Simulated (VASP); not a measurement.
# AlRu (Cm) in VASP: single point with PBE

Aim: the single point of AlRu with PBE.

All numbers are computed with VASP 6.6.1; they aren't measurements. Logs are shortened: lines on timing, memory, paths and dates and some standing lists are left out, and cuts for length are marked.

## Step 1: The cell of the first run

Symmetry: Cm, No. 8, monoclinic system. The conventional cell has a = 4.248 Å, b = 4.248 Å, c = 3.004 Å, α = 90.00°, β = 90.00°, γ = 90.00°. Al (site symmetry m) has 8 Ru at 2.29 to 2.92 Å and 6 Al at 3.00 Å within 3.1 Å. Ru (site symmetry m) has 8 Al at 2.29 to 2.92 Å and 6 Ru at 3.00 Å within 3.1 Å.

## Step 2: Single point, PBE (atom 1 (Al) moved by (-0.225, -0.225) A along [1 1 0] and z)

File INCAR:

```
SYSTEM = AlRu
  PREC = Accurate
  ENCUT = 520
  EDIFF = 1E-7
  ISMEAR = 0
  SIGMA = 0.15
  LREAL = .False.
  LASPH = .True.
  NELM = 80
  ALGO = Fast
  ISIF = 2
  LWAVE = .False.
  LCHARG = .False.
  GGA = PE
  NBANDS = 16
```

File KPOINTS:

```
Automatic mesh
0
Gamma
  20 20 20
  0 0 0
```

File POSCAR:

```
AlRu
1.0
    3.0040847246      0.0000000000      0.0000000000
    0.0000000000      3.0040847246      0.0000000000
    0.0000000000      0.0000000000      3.0040847246
Al Ru
1 1
Direct
   -0.0529608984     -0.0529608984     -0.0748980207
    0.5000000000      0.5000000000      0.5000000000
```

Potentials or basis: VASP PAW PBE potentials, release 64 (Al, Ru_pv).

The run is started by

```
cat potpaw_PBE.64/Al/POTCAR potpaw_PBE.64/Ru_pv/POTCAR > POTCAR
mpirun -np 1 vasp_std > vasp.out
```

OUTCAR:

```text
SYSTEM = AlRu
   PREC = Accurate
   ENCUT = 520
   EDIFF = 1E-7
   ISMEAR = 0
   LREAL = .False.
   LASPH = .True.
   NELM = 80
   ISIF = 2
   GGA = PE

 ion  position               nearest neighbor table
   1  0.947  0.947  0.925-   2 2.29   2 2.49   2 2.49   2 2.57   2 2.67   2 2.75   2 2.75   2 2.92

   2  0.500  0.500  0.500-   1 2.29   1 2.49   1 2.49   1 2.57   1 2.67   1 2.75   1 2.75   1 2.92

  LATTYP: Found a simple cubic cell.
 ALAT       =     3.0040847246

  Lattice vectors:

 A1 = (   3.0040847246,   0.0000000000,   0.0000000000)
 A2 = (   0.0000000000,   3.0040847246,   0.0000000000)
 A3 = (   0.0000000000,   0.0000000000,   3.0040847246)

Analysis of symmetry for initial positions (statically):
=====================================================================
 Subroutine PRICEL returns:
 Original cell was already a primitive cell.

 Routine SETGRP: Setting up the symmetry group for a
 simple cubic supercell.

 Subroutine GETGRP returns: Found  2 space group operations
 (whereof  2 operations were pure point group operations)
 out of a pool of 48 trial point group operations.

The static configuration has the point symmetry C_1h.

Analysis of symmetry for dynamics (positions and initial velocities):
=====================================================================
 Subroutine PRICEL returns:
 Original cell was already a primitive cell.

 Routine SETGRP: Setting up the symmetry group for a
 simple cubic supercell.

 Subroutine GETGRP returns: Found  2 space group operations
 (whereof  2 operations were pure point group operations)
 out of a pool of 48 trial point group operations.

The dynamic configuration has the point symmetry C_1h.

 Subroutine INISYM returns: Found  2 space group operations
 (whereof  2 operations are pure point group operations),
 and found     1 'primitive' translations

----------------------------------------------------------------------------------------

                                     Primitive cell

  volume of cell :      27.1104

  direct lattice vectors                    reciprocal lattice vectors
     3.004084725  0.000000000  0.000000000     0.332880092  0.000000000  0.000000000
     0.000000000  3.004084725  0.000000000     0.000000000  0.332880092  0.000000000
     0.000000000  0.000000000  3.004084725     0.000000000  0.000000000  0.332880092

  length of vectors
     3.004084725  3.004084725  3.004084725     0.332880092  0.332880092  0.332880092

  position of ions in fractional coordinates (direct lattice)
     0.947039102  0.947039102  0.925101979
     0.500000000  0.500000000  0.500000000

  ion indices of the primitive-cell ions
   primitive index   ion index
                 1           1
                 2           2

----------------------------------------------------------------------------------------

 KPOINTS: Automatic mesh

Automatic generation of k-mesh.
 Grid dimensions read from file:
 generate k-points for:   20   20   20

 Generating k-lattice:

  Cartesian coordinates                     Fractional coordinates (reciprocal lattice)
     0.016644005  0.000000000  0.000000000     0.050000000  0.000000000  0.000000000
     0.000000000  0.016644005  0.000000000     0.000000000  0.050000000  0.000000000
     0.000000000  0.000000000  0.016644005     0.000000000  0.000000000  0.050000000

  Length of vectors
     0.016644005  0.016644005  0.016644005

  Shift w.r.t. Gamma in fractional coordinates (k-lattice)
     0.000000000  0.000000000  0.000000000

 Subroutine IBZKPT returns following result:
 ===========================================

 Found   2112 irreducible k-points:

 Following reciprocal coordinates:
            Coordinates               Weight
  0.000000  0.000000  0.000000      1.000000
  0.050000  0.000000  0.000000      4.000000
  0.000000  0.000000  0.050000      2.000000
  0.100000  0.000000  0.000000      4.000000
  0.000000  0.000000  0.100000      2.000000
  0.150000  0.000000  0.000000      4.000000
[... 16 lines left out ...]
  0.000000  0.050000  0.050000      4.000000
 -0.050000  0.050000  0.000000      2.000000
 [... further k-points ...]
   k-points           NKPTS =   2112   k-points in BZ     NKDIM =   2112   number of bands    NBANDS=     16
   number of dos      NEDOS =    301   number of ions     NIONS =      2
   total plane-waves  NPLWV =  13824
   dimension x,y,z NGX =    24 NGY =   24 NGZ =   24
   dimension x,y,z NGXF=    48 NGYF=   48 NGZF=   48
   ions per type =               1   1
   NGX,Y,Z   is equivalent  to a cutoff of  13.28, 13.28, 13.28 a.u.
   NGXF,Y,Z  is equivalent  to a cutoff of  26.56, 26.56, 26.56 a.u.
 SYSTEM =  AlRu
   PREC   = accura    normal or accurate (medium, high low for compatibility)
   ISTART =      0    job   : 0-new  1-cont  2-samecut
   ICHARG =      2    charge: 1-file 2-atom 10-const
   ISPIN  =      1    spin polarized calculation?
   LNONCOLLINEAR =      F non collinear calculations
   LSORBIT =      F    spin-orbit coupling
   LASPH  =      T    aspherical Exc in radial PAW
   ENCUT  =  520.0 eV  38.22 Ry    6.18 a.u.   5.59  5.59  5.59*2*pi/ulx,y,z
   NELM   =     80;   NELMIN=  2; NELMDL= -5     # of ELM steps
   EDIFF  = 0.1E-06   stopping-criterion for ELM
   LREAL  =      F    real-space projection
   EDIFFG = 0.1E-05   stopping-criterion for IOM
   NSW    =      0    number of steps for IOM
   IBRION =     -1    ionic relax: 0-MD 1-quasi-New 2-CG
   NFREE  =      0    steps in history (QN), initial steepest desc. (CG)
   ISIF   =      2    stress and relaxation
   ISYM   =      2    0-nonsym 1-usesym 2-fastsym
   POTIM  = 0.5000    time-step for ionic-motion
   TEBEG  =    0.0;   TEEND  =   0.0 temperature during run
   PSTRESS=    0.0 pullay stress
   NELECT =      17.0000    total number of electrons
   NUPDOWN=      -1.0000    fix difference up-down
   EMIN   =  10.00;   EMAX   =-10.00  energy-range for DOS
   EFERMI =   0.00;   METHOD = LEGACY
   ISMEAR =     0;   SIGMA  =   0.15  broadening in eV -4-tet -1-fermi 0-gaus
   EFERMI_NEDOS =   21; number of points for ismear=-14 and -15
   IALGO  =     68    algorithm
   IMIX   =      4    mixing-type and parameters
     AMIX     =   0.40;   BMIX     =  1.00
     AMIX_MAG =   1.60;   BMIX_MAG =  1.00
  volume/ion in A,a.u.               =      13.56        91.48
  Fermi-wavevector in a.u.,A,eV,Ry     =   1.401239  2.647958 26.714651  1.963471
  Thomas-Fermi vector in A             =   2.524120
   LORBIT       =      0    0 simple, 1 ext, 2 COOP (PROOUT), +10 PAW based schemes
   GGA     = PE    functional components
   LHFCALC =     F    Hartree Fock is set to
   AEXX    =    0.0000 exact exchange contribution
   IVDW    =     0    specifies the selected vdW correction
   LEPSILON=     F    determine dielectric tensor
   LRPA    =     F    only Hartree local field effects (RPA)
 non-spin polarized calculation
 RMM-DIIS sequential band-by-band and
 Gauss-broadening in eV      SIGMA  =   0.15
  energy-cutoff  :      520.00
  volume of cell :       27.11
 maximum number of plane-waves:       743
   NGX = 11   NGY = 11   NGZ = 11

 number of electron      16.9999996 magnetization

 Free energy of the ion-electron system (eV)
  ---------------------------------------------------
  ext. energy  EPLUGINS =         0.00000000
  ---------------------------------------------------
  free energy    TOTEN  =       -13.85365999 eV

  energy without entropy =      -13.83393410  energy(sigma->0) =      -13.84379704

 E-fermi :  10.4764     XC(G=0): -12.4715

 val. band max:       10.4763637286   @ k =  -0.1500   0.5000   0.4000
 cond. band min:      10.4766758975   @ k =  -0.4500   0.3500   0.4500
 fundamental gap:      0.0003121689
 Fermi energy:        10.4764356898

 k-point     1 :       0.0000    0.0000    0.0000
  band No.  band energies     occupation
      1     -31.2538      2.00000
      2     -31.2302      2.00000
      3     -31.2247      2.00000
      4       0.9718      2.00000
      5       6.9127      2.00000
      6       6.9342      2.00000
[... 8 lines left out ...]
     15      22.7213      0.00000
     16      24.7747      0.00000

 k-point     2 :       0.0500    0.0000    0.0000
  band No.  band energies     occupation
      1     -31.2556      2.00000
      2     -31.2325      2.00000
      3     -31.2248      2.00000
      4       1.0195      2.00000
      5       6.9301      2.00000
      6       6.9510      2.00000
[... 8 lines left out ...]
     15      22.7215      0.00000
     16      24.9274      0.00000

 k-point     3 :       0.0000    0.0000    0.0500
  band No.  band energies     occupation
      1     -31.2552      2.00000
      2     -31.2298      2.00000
      3     -31.2279      2.00000
      4       1.0192      2.00000
      5       6.9287      2.00000
      6       6.9519      2.00000
[... 8 lines left out ...]
     15      22.7215      0.00000
     16      24.9157      0.00000

 k-point     4 :       0.1000    0.0000    0.0000
  band No.  band energies     occupation
      1     -31.2641      2.00000
      2     -31.2369      2.00000
      3     -31.2240      2.00000
      4       1.1617      2.00000
      5       6.9774      2.00000
      6       6.9991      2.00000
[... 8 lines left out ...]
     15      22.7223      0.00000
     16      25.4054      0.00000
[... 324 lines left out ...]
 k-point    22 :       0.0500    0.0500    0.0000
  band No.  band energies     occupation
      1     -31.2572      2.00000
      2     -31.2346      2.00000
      3     -31.2253      2.00000
      4       1.0672      2.00000
      5       6.9482      2.00000
      6       6.9677      2.00000
[... 8 lines left out ...]
     15      22.7216      0.00000
     16      25.0578      0.00000

 k-point    23 :       0.0000    0.0500    0.0500
  band No.  band energies     occupation
      1     -31.2569      2.00000
      2     -31.2324      2.00000
      3     -31.2278      2.00000
      4       1.0670      2.00000
      5       6.9463      2.00000
      6       6.9691      2.00000
[... 8 lines left out ...]
     15      22.7216      0.00000
     16      25.0449      0.00000

 k-point    24 :      -0.0500    0.0500    0.0000
  band No.  band energies     occupation
      1     -31.2568      2.00000
      2     -31.2350      2.00000
      3     -31.2252      2.00000
      4       1.0670      2.00000
      5       6.9486      2.00000
      6       6.9671      2.00000
[... 8 lines left out ...]
     15      22.7217      0.00000
     16      25.0781      0.00000

 [... further k-points ...]

------------------------ aborting loop because EDIFF is reached ----------------------------------------

  FORCE on cell =-STRESS in cart. coord.  units (eV):
  Direction    XX          YY          ZZ          XY          YZ          ZX
  --------------------------------------------------------------------------------------
  -------------------------------------------------------------------------------------
  Total        1.4309432      1.4309432      1.0686724      0.7574346      0.9804648      0.9804645
  in kB       84.5661259     84.5661259     63.1565852     44.7630019     57.9436772     57.9436576
  external PRESSURE =      77.4296123 kB  Pullay stress =       0.0000000 kB

 VOLUME and BASIS-vectors are now :
 -----------------------------------------------------------------------------
  energy-cutoff  :      520.00
  volume of cell :       27.11
      direct lattice vectors                 reciprocal lattice vectors
     3.004084725  0.000000000  0.000000000     0.332880092  0.000000000  0.000000000
     0.000000000  3.004084725  0.000000000     0.000000000  0.332880092  0.000000000
     0.000000000  0.000000000  3.004084725     0.000000000  0.000000000  0.332880092

 POSITION                                       TOTAL-FORCE (eV/Angst)
 -----------------------------------------------------------------------------------
      2.84499      2.84499      2.77908         1.475478      1.475478      1.930047
      1.50204      1.50204      1.50204        -1.475478     -1.475478     -1.930047
 -----------------------------------------------------------------------------------
    total drift:                               -0.000097     -0.000097     -0.000136

  FREE ENERGIE OF THE ION-ELECTRON SYSTEM (eV)
  ---------------------------------------------------
  free  energy   TOTEN  =       -13.8536599908 eV

  energy  without entropy=      -13.8339340954  energy(sigma->0) =      -13.84379704
```

It took 9.7 min on 1 thread of Intel Xeon Platinum 8259CL at 2.50GHz (Skylake/Cascade Lake), shared host; peak memory 0.9 GiB.

Results:

```yaml
Free_energy: -13.8537 eV
Pressure: 7.7 GPa
Largest_force: 2.842 eV/Å
Band_gap_on_the_k_mesh: zero (an odd number of electrons rules out a gap without spin polarisation)
```

Forces on the atoms (eV/Å):
```
Al   1.475  1.475  1.930
Ru  -1.475 -1.475 -1.930
```

Caveat: the cell differs from its parent crystal (atom 1 (Al) moved by (-0.225, -0.225) A along [1 1 0] and z); the cell stands under pressure; forces of over 1 eV/Å act on the atoms, so gaps and moduli don't describe the material at rest.
